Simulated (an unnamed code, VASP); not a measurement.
## InSe in VASP and in the unnamed code

```xyz
4
Lattice="1.9526 1.1031 8.3009 -2.0474 1.1231 8.3209 -0.0300 -2.3510 8.3282" Properties=species:S:1:pos:R:3 pbc="T T T"
In    0.0000    0.0000    0.0000
In   -0.0140   -0.0140    2.7994
Se   -0.0768   -0.0768   15.3567
Se   -0.1035   -0.1035   20.7085
```

Change from the starting cell: equal xy, yz and zx shear strains of -1 %.

Alike in both runs: task single point; functional PBE; k mesh 7 × 7 × 7; occupations fermi-dirac, width 0.01 eV; no spin polarisation.

|  | VASP | unnamed code |
| --- | --- | --- |
| version | VASP 6.6.1 | unnamed code |
| potentials or method | VASP PAW PBE potentials, release 64 (In_d, Se), cutoff 520 eV | all-electron LAPW, scalar-relativistic |

VASP gave:

```
gap on the k mesh at the Fermi level (eV)                     : 0.73
pressure (GPa)                                                : 3.0
traceless stress, the component that is largest in VASP (GPa) : -0.47
rms of the force components (eV/Å)                            : 0.137
```

Task: Which values does the unnamed code return?

Result: gap on the k mesh at the Fermi level (eV): 0.74; pressure (GPa): 2.9; traceless stress, the component that is largest in VASP (GPa): -0.47; rms of the force components (eV/Å): 0.129.

Atom by atom the forces differ by 0.009 eV/Å (rms over components). The unnamed code ran all-electron here, and VASP with PAW potentials.

Cost of the runs:

- unnamed code: 7.3 min of wall time on 1 thread of an Arm Neoverse V2, started by `dft run input.yaml --threads 1 --pin off --max-ram 4096MiB --backend cpu --events-out ev --progress --plain --runs-dir out`.

Each run was timed once on a shared host, so it is rough. A time includes anything else that the run computed. The unnamed code was a development build.
